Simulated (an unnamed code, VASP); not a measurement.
## Al2O3: VASP beside the unnamed code

File INCAR:

```
SYSTEM = Al2O3
PREC     = Accurate       ! precision mode
ENCUT    = 600            ! plane-wave cutoff, eV
EDIFF    = 1E-6           ! SCF threshold, eV
ISMEAR   = 0              ! smearing method
SIGMA    = 0.05           ! smearing width, eV
LREAL    = .FALSE.        ! projectors in reciprocal space
LASPH    = .TRUE.         ! aspherical terms in the spheres
NELM     = 120            ! most SCF steps
ALGO     = Normal         ! electronic algorithm
ISIF     = 2              ! what is computed and relaxed
LWAVE    = .FALSE.        ! write WAVECAR
LCHARG   = .FALSE.        ! write CHGCAR
GGA      = PS             ! functional
NBANDS   = 20             ! bands
GGA_COMPAT= .FALSE.
```

File KPOINTS:

```
regular mesh
0
G
  9 9 9
  0 0 0
```

The input POSCAR:

```
Al2O3
1.0
    1.4815000000      0.8553444238      5.8890000000
   -1.4815000000      0.8553444238      5.8890000000
    0.0000000000     -1.7106888476      5.8890000000
Al O
2 3
Direct
    0.8070662345      0.8070662345      0.8070662345
    0.3067220637      0.3067220637      0.3067220637
    0.9717869623      0.9717869623      0.9717869623
    0.4178883852      0.4178883852      0.4178883852
    0.1935353343      0.1935353343      0.1935353343
```

Input for the unnamed code:

```yaml
crystal:
  lattice:
    - [1.4815, 0.8553444238, 5.889]
    - [-1.4815, 0.8553444238, 5.889]
    - [0.0, -1.7106888476, 5.889]
  atoms:
    - { symbol: Al, position: [0.8070662345, 0.8070662345, 0.8070662345] }
    - { symbol: Al, position: [0.3067220637, 0.3067220637, 0.3067220637] }
    - { symbol: O, position: [0.9717869623, 0.9717869623, 0.9717869623] }
    - { symbol: O, position: [0.4178883852, 0.4178883852, 0.4178883852] }
    - { symbol: O, position: [0.1935353343, 0.1935353343, 0.1935353343] }
basis:
  ecutwfc: 520.0
kpoints:
  mp_grid: { grid: [9, 9, 9] }
hamiltonian:
  xc: pbesol
  pseudopotentials: { kind: paw, paw: { folder: soft_1 } }
scf:
  occupations: { method: gaussian, width: 0.05 }
output:
  forces: true
  stress: true
  eigenvalues: true
```

Alike in both runs: task single point; functional PBEsol; k mesh 9 × 9 × 9; occupations gaussian, width 0.05 eV; no spin polarisation.

|  | VASP | unnamed code |
| --- | --- | --- |
| version | VASP 6.6.1 | unnamed code |
| potentials or method | VASP PAW PBE potentials, release 64 (Al, O), cutoff 600 eV | scalar-relativistic, plane waves, PAW |
| valence electrons in the cell | 24 | 24 |

|  | VASP | unnamed code | unnamed code less VASP |
| --- | --- | --- | --- |
| gap on the k mesh at the Fermi level (eV) | 4.35 | 4.34 | -0.010 |
| least direct gap on the mesh (eV) | 4.35 | 4.34 | -0.010 |
| pressure (GPa) | 5.0 | 4.9 | -0.04 |
| traceless stress, the component that is largest in VASP (GPa) | -9.88 | -9.63 | +0.255 |
| rms of the force components (eV/Å) | 0.074 | 0.074 | +0.0001 |

VASP's potentials were made for PBE, not for PBEsol, and the unnamed code warns of the same on its side. Atom by atom the forces differ by 0.001 eV/Å (rms over components). With one functional, cell and mesh, what is left measures potentials, basis and numerics.

Time and hardware:

- unnamed code: 3.6 s of wall time on 1 thread of an Intel Xeon 6975P-C (Granite Rapids), started by `dft run input.yaml --threads 1 --pin off --max-ram 2048MiB --backend cpu --events-out ev --progress --plain --runs-dir out`.

Each time is that of a single run on a shared host, so it is rough. A run may also have computed things that aren't shown. The unnamed code was a development build. These times show the scale of the cost.
